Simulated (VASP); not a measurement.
# Te2Mo in VASP: single point with PBEsol+D3(BJ)

Aim: the single point of Te2Mo with PBEsol+D3(BJ).

Everything below comes from runs of VASP 6.6.1. Logs are shortened: lines on timing, memory, paths and dates and some standing lists are left out, and cuts for length are marked.

### Step 1. The cell of the first run

The cell holds a slab with vacuum, 3 atoms: a = 3.444 Å, b = 3.444 Å, c = 24.700 Å, α = 90.00°, β = 90.00°, γ = 120.00°.

### Step 2. Single point, PBEsol+D3(BJ)

Contents of INCAR:

```
SYSTEM = Te2Mo
  PREC = Accurate
  ENCUT = 400
  EDIFF = 1E-6
  ISMEAR = 0
  SIGMA = 0.04
  LREAL = .FALSE.
  LASPH = .TRUE.
  NELM = 120
  ALGO = Normal
  ISIF = 2
  LWAVE = .FALSE.
  LCHARG = .FALSE.
  LDIPOL = .TRUE.
  IDIPOL = 3
  DIPOL = 0.5 0.5 0.381
  GGA = PS
  IVDW = 12
  NBANDS = 20
  GGA_COMPAT = .FALSE.
  NELMDL = -8
```

Contents of KPOINTS:

```
regular mesh
0
G
  12 12 1
  0 0 0
```

Contents of POSCAR:

```
Te2Mo
1.0
    3.4439768470      0.0000000000      0.0000000000
   -1.7219884235      2.9825714395      0.0000000000
    0.0000000000      0.0000000000     24.7000000000
Te Mo
2 1
Direct
    0.6666666667      0.3333333333      0.3073377022
    0.6666666667      0.3333333333      0.4543592669
    0.3333333333      0.6666666667      0.3807981822
```

Potentials or basis: VASP PAW PBE potentials, release 64 (Te, Mo_sv).

Launch:

```sh
cat potpaw_PBE.64/Te/POTCAR potpaw_PBE.64/Mo_sv/POTCAR > POTCAR
mpirun -np 1 vasp_std > vasp.out
```

OUTCAR:

```text
SYSTEM = Te2Mo
   PREC = Accurate
   ENCUT = 400
   EDIFF = 1E-6
   ISMEAR = 0
   LREAL = .FALSE.
   LASPH = .TRUE.
   NELM = 120
   ISIF = 2
   GGA = PS
   IVDW = 12
   NELMDL = -8
 IVDW          = 12

 ion  position               nearest neighbor table
   1  0.667  0.333  0.307-   3 2.69   3 2.69   3 2.69   2 3.63
   2  0.667  0.333  0.454-   3 2.69   3 2.69   3 2.69   1 3.63
   3  0.333  0.667  0.381-   1 2.69   1 2.69   1 2.69   2 2.69   2 2.69   2 2.69

  LATTYP: Found a hexagonal cell.
 ALAT       =     3.4439768470
 C/A-ratio  =     7.1719413624

  Lattice vectors:

 A1 = (   3.4439768470,   0.0000000000,   0.0000000000)
 A2 = (  -1.7219884235,   2.9825714395,   0.0000000000)
 A3 = (   0.0000000000,   0.0000000000,  24.7000000000)

Analysis of symmetry for initial positions (statically):
=====================================================================
 Subroutine PRICEL returns:
 Original cell was already a primitive cell.

 Routine SETGRP: Setting up the symmetry group for a
 hexagonal supercell.

 Subroutine GETGRP returns: Found  6 space group operations
 (whereof  6 operations were pure point group operations)
 out of a pool of 24 trial point group operations.

The static configuration has the point symmetry C_3v.

Analysis of symmetry for dynamics (positions and initial velocities):
=====================================================================
 Subroutine PRICEL returns:
 Original cell was already a primitive cell.

 Routine SETGRP: Setting up the symmetry group for a
 hexagonal supercell.

 Subroutine GETGRP returns: Found  6 space group operations
 (whereof  6 operations were pure point group operations)
 out of a pool of 24 trial point group operations.

The dynamic configuration has the point symmetry C_3v.

 Subroutine INISYM returns: Found  6 space group operations
 (whereof  6 operations are pure point group operations),
 and found     1 'primitive' translations

----------------------------------------------------------------------------------------

                                     Primitive cell

  volume of cell :     253.7161

  direct lattice vectors                    reciprocal lattice vectors
     3.443976847  0.000000000  0.000000000     0.290361998  0.167640578  0.000000000
    -1.721988424  2.982571440  0.000000000     0.000000000  0.335281156  0.000000000
     0.000000000  0.000000000 24.700000000     0.000000000  0.000000000  0.040485830
[... 85 lines left out ...]
   NFREE  =      0    steps in history (QN), initial steepest desc. (CG)
   ISIF   =      2    stress and relaxation
   ISYM   =      2    0-nonsym 1-usesym 2-fastsym
   POTIM  = 0.5000    time-step for ionic-motion
   TEBEG  =    0.0;   TEEND  =   0.0 temperature during run
   PSTRESS=    0.0 pullay stress
   NELECT =      26.0000    total number of electrons
   NUPDOWN=      -1.0000    fix difference up-down
   EMIN   =  10.00;   EMAX   =-10.00  energy-range for DOS
   EFERMI =   0.00;   METHOD = LEGACY
   ISMEAR =     0;   SIGMA  =   0.04  broadening in eV -4-tet -1-fermi 0-gaus
   EFERMI_NEDOS =   21; number of points for ismear=-14 and -15
   IALGO  =     38    algorithm
   IMIX   =      4    mixing-type and parameters
     AMIX     =   0.40;   BMIX     =  1.00
     AMIX_MAG =   1.60;   BMIX_MAG =  1.00
  volume/ion in A,a.u.               =      84.57       570.72
  Fermi-wavevector in a.u.,A,eV,Ry     =   0.766096  1.447712  7.985304  0.586903
  Thomas-Fermi vector in A             =   1.866360
   LORBIT       =      0    0 simple, 1 ext, 2 COOP (PROOUT), +10 PAW based schemes
   GGA     = PS    functional components
   LHFCALC =     F    Hartree Fock is set to
   AEXX    =    0.0000 exact exchange contribution
   IVDW    =    12    specifies the selected vdW correction
   LEPSILON=     F    determine dielectric tensor
   LRPA    =     F    only Hartree local field effects (RPA)
 non-spin polarized calculation
 Gauss-broadening in eV      SIGMA  =   0.04
  energy-cutoff  :      400.00
  volume of cell :      253.72
 maximum number of plane-waves:      4649
 NGX is ok and might be reduce to    24
   NGX = 11   NGY = 11   NGZ = 81

 dipolmoment           0.000000      0.000000      0.000047 electrons x Angstroem

 number of electron      25.9999997 magnetization

 dipolmoment           0.000000      0.000000     -0.000197 electrons x Angstroem

 Free energy of the ion-electron system (eV)
  ---------------------------------------------------
  ext. energy  EPLUGINS =         0.00000000
  ---------------------------------------------------
  free energy    TOTEN  =       -19.59838821 eV

  energy without entropy =      -19.59838821  energy(sigma->0) =      -19.59838821

 E-fermi :  -0.8137     XC(G=0):  -3.5004

 val. band max:       -1.1287567754   @ k =   0.3333   0.3333   0.0000
 cond. band min:       0.1432470352   @ k =   0.2500   0.1667   0.0000
 fundamental gap:      1.2720038106
 Fermi energy:        -0.8137421632

 k-point     1 :       0.0000    0.0000    0.0000
  band No.  band energies     occupation
      1     -61.6166      2.00000
      2     -35.8658      2.00000
      3     -35.6676      2.00000
      4     -35.6676      2.00000
      5     -14.0723      2.00000
      6     -13.1154      2.00000
[... 426 lines left out ...]
     19       4.1278      0.00000
     20       6.2090      0.00000

------------------------ aborting loop because EDIFF is reached ----------------------------------------

 vacuum level on the upper side and lower side of the slab       (xc-potential included)        -0.010        -0.007

 Edisp (eV)   -1.08019

 E8    (eV) :    -0.7643

  FORCE on cell =-STRESS in cart. coord.  units (eV):
  Direction    XX          YY          ZZ          XY          YZ          ZX
  --------------------------------------------------------------------------------------
  -------------------------------------------------------------------------------------
  Total      -0.02393    -0.02393     0.01698     0.00000     0.00000     0.00000
  in kB      -0.15110    -0.15110     0.10724     0.00000     0.00000     0.00000
  external pressure =       -0.06 kB  Pullay stress =        0.00 kB

 VOLUME and BASIS-vectors are now :
 -----------------------------------------------------------------------------
  energy-cutoff  :      400.00
  volume of cell :      253.72
      direct lattice vectors                 reciprocal lattice vectors
     3.443976847  0.000000000  0.000000000     0.290361998  0.167640578  0.000000000
    -1.721988424  2.982571440  0.000000000     0.000000000  0.335281156  0.000000000
     0.000000000  0.000000000 24.700000000     0.000000000  0.000000000  0.040485830

 POSITION                                       TOTAL-FORCE (eV/Angst)
 -----------------------------------------------------------------------------------
      1.72199      0.99419      7.59124         0.000000      0.000000     -0.048252
      1.72199      0.99419     11.22267        -0.000000      0.000000      0.019644
     -0.00000      1.98838      9.40572         0.000000     -0.000000      0.028608
 -----------------------------------------------------------------------------------
    total drift:                                0.000000     -0.000000     -0.000381

  FREE ENERGIE OF THE ION-ELECTRON SYSTEM (eV)
  ---------------------------------------------------
  free  energy   TOTEN  =       -20.6785782170 eV

  energy  without entropy=      -20.6785782170  energy(sigma->0) =      -20.67857822

 vacuum level on the upper side and lower side of the slab         3.759         3.762
```

Wall time 2 min (1 thread of Intel Xeon (Emerald Rapids), shared host); peak memory 0.31 GiB.

What came out:

- Free energy: -20.6786 eV
- Largest force: 0.048 eV/Å
- Band gap on the k mesh: 1.27 eV (least direct gap 1.32 eV)
- Dispersion energy per atom: -0.360 eV

Forces on the atoms (eV/Å):
```
Te   0.000  0.000 -0.048
Te   0.000  0.000  0.020
Mo   0.000  0.000  0.029
```

Caveat: the PAW data sets were made with another functional, which shifts forces and pressure a little; spin-orbit coupling is left out, which moves the levels of the heavy elements.
